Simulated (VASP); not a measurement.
# W4O in VASP: single point with PBE

Aim: the single point of W4O with PBE.

Everything below comes from runs of VASP 6.6.1. Logs are shortened: lines on timing, memory, paths and dates and some standing lists are left out, and cuts for length are marked.

### Step 1. The cell of the first run

The cell holds a slab with vacuum, 5 atoms: a = 3.184 Å, b = 3.184 Å, c = 20.143 Å, α = 90.00°, β = 90.00°, γ = 90.00°.

### Step 2. Single point, PBE

INCAR

```
PREC = Accurate ; ENCUT = 1000
EDIFF = 1E-6 ; ISMEAR = 0
SIGMA = 0.1 ; LREAL = False
LASPH = True ; NELM = 120
ALGO = Normal ; ISIF = 2
LWAVE = False ; LCHARG = True
LDIPOL = True ; IDIPOL = 3
DIPOL = 0.5 0.5 0.355 ; GGA = PE
LELF = True ; LVHAR = True
LVACPOTAV = True ; NBANDS = 39
GGA_COMPAT = False ; NELMDL = -8
```

KPOINTS

```
Automatic mesh
0
Gamma
  8 8 1
```

POSCAR

```
W4O
1.0
    3.1836991688      0.0000000000      0.0000000000
    0.0000000000      3.1836991688      0.0000000000
    0.0000000000      0.0000000000     20.1425775749
W O
4 1
Direct
    0.5000000000      0.5000000000      0.1985843165
    0.0000000000      0.0000000000      0.2776134069
    0.5000000000      0.5000000000      0.3599451800
    0.0000000000      0.0000000000      0.4290700901
    0.1250000000      0.1250000000      0.5102588486
```

Potentials or basis: VASP PAW PBE potentials, release 64 (W_sv, O_h).

Command:

```bash
cat potpaw_PBE.64/W_sv/POTCAR potpaw_PBE.64/O_h/POTCAR > POTCAR
mpirun -np 1 vasp_std > vasp.out
```

OUTCAR:

```text
PREC = Accurate
   ENCUT = 1000
   EDIFF = 1E-6
   ISMEAR = 0
   LREAL = False
   LASPH = True
   NELM = 120
   ISIF = 2
   GGA = PE
   NELMDL = -8

 ion  position               nearest neighbor table
   1  0.500  0.500  0.199-   2 2.76   2 2.76   2 2.76   2 2.76   3 3.25
   2  0.000  0.000  0.278-   1 2.76   1 2.76   1 2.76   1 2.76   3 2.80   3 2.80   3 2.80   3 2.80
                             4 3.05
   3  0.500  0.500  0.360-   4 2.65   4 2.65   4 2.65   4 2.65   2 2.80   2 2.80   2 2.80   2 2.80
                             1 3.25
   4  0.000  0.000  0.429-   5 1.73   3 2.65   3 2.65   3 2.65   3 2.65   2 3.05
   5  0.125  0.125  0.510-   4 1.73

  LATTYP: Found a simple tetragonal cell.
 ALAT       =     3.1836991688
 C/A-ratio  =     6.3267841925

  Lattice vectors:

 A1 = (   3.1836991688,   0.0000000000,   0.0000000000)
 A2 = (   0.0000000000,   3.1836991688,   0.0000000000)
 A3 = (   0.0000000000,   0.0000000000,  20.1425775749)

Analysis of symmetry for initial positions (statically):
=====================================================================
 Subroutine PRICEL returns:
 Original cell was already a primitive cell.

 Routine SETGRP: Setting up the symmetry group for a
 simple tetragonal supercell.

 Subroutine GETGRP returns: Found  2 space group operations
 (whereof  2 operations were pure point group operations)
 out of a pool of 16 trial point group operations.

The static configuration has the point symmetry C_1h.

Analysis of symmetry for dynamics (positions and initial velocities):
=====================================================================
 Subroutine PRICEL returns:
 Original cell was already a primitive cell.

 Routine SETGRP: Setting up the symmetry group for a
 simple tetragonal supercell.

 Subroutine GETGRP returns: Found  2 space group operations
 (whereof  2 operations were pure point group operations)
 out of a pool of 16 trial point group operations.

The dynamic configuration has the point symmetry C_1h.

 Subroutine INISYM returns: Found  2 space group operations
 (whereof  2 operations are pure point group operations),
 and found     1 'primitive' translations

----------------------------------------------------------------------------------------

                                     Primitive cell

  volume of cell :     204.1640

  direct lattice vectors                    reciprocal lattice vectors
     3.183699169  0.000000000  0.000000000     0.314100029  0.000000000  0.000000000
     0.000000000  3.183699169  0.000000000     0.000000000  0.314100029  0.000000000
     0.000000000  0.000000000 20.142577575     0.000000000  0.000000000  0.049646079

  length of vectors
     3.183699169  3.183699169 20.142577575     0.314100029  0.314100029  0.049646079

  position of ions in fractional coordinates (direct lattice)
     0.500000000  0.500000000  0.198584317
     0.000000000  0.000000000  0.277613407
     0.500000000  0.500000000  0.359945180
     0.000000000  0.000000000  0.429070090
     0.125000000  0.125000000  0.510258849

  ion indices of the primitive-cell ions
   primitive index   ion index
                 1           1
                 2           2
                 3           3
                 4           4
                 5           5

----------------------------------------------------------------------------------------

 KPOINTS: Automatic mesh

Automatic generation of k-mesh.
 Grid dimensions read from file:
 generate k-points for:    8    8    1

 Generating k-lattice:

  Cartesian coordinates                     Fractional coordinates (reciprocal lattice)
     0.039262504  0.000000000  0.000000000     0.125000000  0.000000000  0.000000000
     0.000000000  0.039262504  0.000000000     0.000000000  0.125000000  0.000000000
     0.000000000  0.000000000  0.049646079     0.000000000  0.000000000  1.000000000

  Length of vectors
     0.039262504  0.039262504  0.049646079

  Shift w.r.t. Gamma in fractional coordinates (k-lattice)
     0.000000000  0.000000000  0.000000000

 Subroutine IBZKPT returns following result:
 ===========================================

 Found     21 irreducible k-points:

 Following reciprocal coordinates:
            Coordinates               Weight
  0.000000  0.000000  0.000000      1.000000
  0.125000  0.000000  0.000000      4.000000
  0.250000  0.000000  0.000000      4.000000
  0.375000  0.000000  0.000000      4.000000
  0.500000  0.000000  0.000000      2.000000
  0.125000  0.125000  0.000000      2.000000
[... 13 lines left out ...]
  0.500000  0.375000  0.000000      4.000000
  0.500000  0.500000  0.000000      1.000000
   k-points           NKPTS =     21   k-points in BZ     NKDIM =     21   number of bands    NBANDS=     39
   number of dos      NEDOS =    301   number of ions     NIONS =      5
   total plane-waves  NPLWV = 272160
   dimension x,y,z NGX =    36 NGY =   36 NGZ =  210
   dimension x,y,z NGXF=    72 NGYF=   72 NGZF=  420
   ions per type =               4   1
   NGX,Y,Z   is equivalent  to a cutoff of  18.80, 18.80, 17.33 a.u.
   NGXF,Y,Z  is equivalent  to a cutoff of  37.60, 37.60, 34.66 a.u.
 SYSTEM =  unknown system
   PREC   = accura    normal or accurate (medium, high low for compatibility)
   ISTART =      0    job   : 0-new  1-cont  2-samecut
   ICHARG =      2    charge: 1-file 2-atom 10-const
   ISPIN  =      1    spin polarized calculation?
   LNONCOLLINEAR =      F non collinear calculations
   LSORBIT =      F    spin-orbit coupling
   LASPH  =      T    aspherical Exc in radial PAW
   ENCUT  = 1000.0 eV  73.50 Ry    8.57 a.u.   8.21  8.21 51.94*2*pi/ulx,y,z
   NELM   =    120;   NELMIN=  2; NELMDL= -8     # of ELM steps
   EDIFF  = 0.1E-05   stopping-criterion for ELM
   LREAL  =      F    real-space projection
   EDIFFG = 0.1E-04   stopping-criterion for IOM
   NSW    =      0    number of steps for IOM
   IBRION =     -1    ionic relax: 0-MD 1-quasi-New 2-CG
   NFREE  =      0    steps in history (QN), initial steepest desc. (CG)
   ISIF   =      2    stress and relaxation
   ISYM   =      2    0-nonsym 1-usesym 2-fastsym
   POTIM  = 0.5000    time-step for ionic-motion
   TEBEG  =    0.0;   TEEND  =   0.0 temperature during run
   PSTRESS=    0.0 pullay stress
   NELECT =      62.0000    total number of electrons
   NUPDOWN=      -1.0000    fix difference up-down
   EMIN   =  10.00;   EMAX   =-10.00  energy-range for DOS
   EFERMI =   0.00;   METHOD = LEGACY
   ISMEAR =     0;   SIGMA  =   0.10  broadening in eV -4-tet -1-fermi 0-gaus
   EFERMI_NEDOS =   21; number of points for ismear=-14 and -15
   IALGO  =     38    algorithm
   IMIX   =      4    mixing-type and parameters
     AMIX     =   0.40;   BMIX     =  1.00
     AMIX_MAG =   1.60;   BMIX_MAG =  1.00
  volume/ion in A,a.u.               =      40.83       275.55
  Fermi-wavevector in a.u.,A,eV,Ry     =   1.100388  2.079431 16.474654  1.210853
  Thomas-Fermi vector in A             =   2.236798
   LORBIT       =      0    0 simple, 1 ext, 2 COOP (PROOUT), +10 PAW based schemes
   GGA     = PE    functional components
   LHFCALC =     F    Hartree Fock is set to
   AEXX    =    0.0000 exact exchange contribution
   IVDW    =     0    specifies the selected vdW correction
   LEPSILON=     F    determine dielectric tensor
   LRPA    =     F    only Hartree local field effects (RPA)
 non-spin polarized calculation
 Gauss-broadening in eV      SIGMA  =   0.10
  energy-cutoff  :     1000.00
  volume of cell :      204.16
 maximum number of plane-waves:     14704
 NGX is ok and might be reduce to    36

 dipolmoment           0.000000      0.000000     -0.048343 electrons x Angstroem

 number of electron      61.9999999 magnetization

 dipolmoment           0.000000      0.000000      0.204258 electrons x Angstroem

 Free energy of the ion-electron system (eV)
  ---------------------------------------------------
  ext. energy  EPLUGINS =         0.00000000
  ---------------------------------------------------
  free energy    TOTEN  =       -54.58587842 eV

  energy without entropy =      -54.55539905  energy(sigma->0) =      -54.57063874

 E-fermi :  -0.2997     XC(G=0):  -5.7690

 val. band max:       -0.3123767376   @ k =   0.3750   0.0000   0.0000
 cond. band min:      -0.2883893180   @ k =   0.2500   0.1250   0.0000
 fundamental gap:      0.0239874196
 Fermi energy:        -0.2997115573

 k-point     1 :       0.0000    0.0000    0.0000
  band No.  band energies     occupation
      1     -74.2120      2.00000
      2     -74.1715      2.00000
      3     -74.0675      2.00000
      4     -73.8120      2.00000
      5     -38.9016      2.00000
      6     -38.6183      2.00000
[... 31 lines left out ...]
     38       2.6603      0.00000
     39       2.9781      0.00000

 k-point     2 :       0.1250    0.0000    0.0000
  band No.  band energies     occupation
      1     -74.2071      2.00000
      2     -74.1667      2.00000
      3     -74.0700      2.00000
      4     -73.8147      2.00000
      5     -38.9273      2.00000
      6     -38.6580      2.00000
[... 31 lines left out ...]
     38       2.3232      0.00000
     39       2.7485      0.00000

 k-point     3 :       0.2500    0.0000    0.0000
  band No.  band energies     occupation
      1     -74.1952      2.00000
      2     -74.1530      2.00000
      3     -74.0777      2.00000
      4     -73.8216      2.00000
      5     -38.9923      2.00000
      6     -38.7226      2.00000
[... 706 lines left out ...]
 k-point    20 :       0.5000    0.3750    0.0000
  band No.  band energies     occupation
      1     -74.1717      2.00000
      2     -74.1094      2.00000
      3     -74.0981      2.00000
      4     -73.8250      2.00000
      5     -38.9791      2.00000
      6     -38.8760      2.00000
[... 31 lines left out ...]
     38       3.2764      0.00000
     39       3.6224      0.00000

 k-point    21 :       0.5000    0.5000    0.0000
  band No.  band energies     occupation
      1     -74.1705      2.00000
      2     -74.1082      2.00000
      3     -74.0970      2.00000
      4     -73.8238      2.00000
      5     -38.9741      2.00000
      6     -38.9130      2.00000
[... 31 lines left out ...]
     38       3.2032      0.00000
     39       3.3837      0.00000

------------------------ aborting loop because EDIFF is reached ----------------------------------------

  FORCE on cell =-STRESS in cart. coord.  units (eV):
  Direction    XX          YY          ZZ          XY          YZ          ZX
  --------------------------------------------------------------------------------------
  -------------------------------------------------------------------------------------
  Total       -2.1692426     -2.1692426      2.0551511      0.1627733      0.1872660      0.1872684
  in kB      -17.0231380    -17.0231380     16.1278040      1.2773640      1.4695704      1.4695896
  external PRESSURE =      -5.9728240 kB  Pullay stress =       0.0000000 kB

 VOLUME and BASIS-vectors are now :
 -----------------------------------------------------------------------------
  energy-cutoff  :     1000.00
  volume of cell :      204.16
      direct lattice vectors                 reciprocal lattice vectors
     3.183699169  0.000000000  0.000000000     0.314100029  0.000000000  0.000000000
     0.000000000  3.183699169  0.000000000     0.000000000  0.314100029  0.000000000
     0.000000000  0.000000000 20.142577575     0.000000000  0.000000000  0.049646079

 POSITION                                       TOTAL-FORCE (eV/Angst)
 -----------------------------------------------------------------------------------
      1.59185      1.59185      4.00000        -0.014533     -0.014533      1.992858
      0.00000      0.00000      5.59185         0.084514      0.084514     -2.345157
      1.59185      1.59185      7.25022        -0.401009     -0.401009     -2.502944
      0.00000      0.00000      8.64258         0.439907      0.439907      2.447965
      0.39796      0.39796     10.27793        -0.108879     -0.108879      0.407277
 -----------------------------------------------------------------------------------
    total drift:                               -0.000085     -0.000085      0.000126

  FREE ENERGIE OF THE ION-ELECTRON SYSTEM (eV)
  ---------------------------------------------------
  free  energy   TOTEN  =       -54.5858784213 eV

  energy  without entropy=      -54.5553990532  energy(sigma->0) =      -54.57063874

 vacuum level on the upper side and lower side of the slab         7.567         3.920
```

Run time: 17 min. Hardware: 1 thread of Intel Xeon Platinum 8488C (Sapphire Rapids), shared host; peak memory 0.8 GiB.

Results:

```yaml
Free_energy: -54.5859 eV
Largest_force: 2.566 eV/Å
Band_gap_on_the_k_mesh: zero (bands 31 and 32 overlap by 2.11 eV)
```

Forces in eV/Å, atoms in the order of the input:
```
W   -0.015 -0.015  1.993
W    0.085  0.085 -2.345
W   -0.401 -0.401 -2.503
W    0.440  0.440  2.448
O   -0.109 -0.109  0.407
```

Levels at points of the mesh, in eV from the Fermi level:
| k point | band 27 | band 28 | band 29 | band 30 | band 31 | band 32 | band 33 | band 34 | band 35 | band 36 |
| --- | --- | --- | --- | --- | --- | --- | --- | --- | --- | --- |
| (0.00, 0.00, 0.00) | -0.71 | -0.71 | -0.63 | -0.53 | -0.20 | 0.22 | 0.25 | 0.82 | 1.53 | 1.77 |
| (0.50, 0.00, 0.00) | -1.71 | -1.49 | -0.75 | -0.25 | 0.09 | 0.59 | 0.69 | 1.19 | 2.43 | 2.64 |
| (0.50, 0.50, 0.00) | -2.04 | -1.87 | -0.69 | -0.44 | 2.00 | 2.10 | 2.13 | 2.80 | 2.83 | 3.33 |

Caveat: spin-orbit coupling is left out, which moves the levels of the heavy elements.

The gap in the log of VASP goes by the Fermi energy; the results here count the filled bands.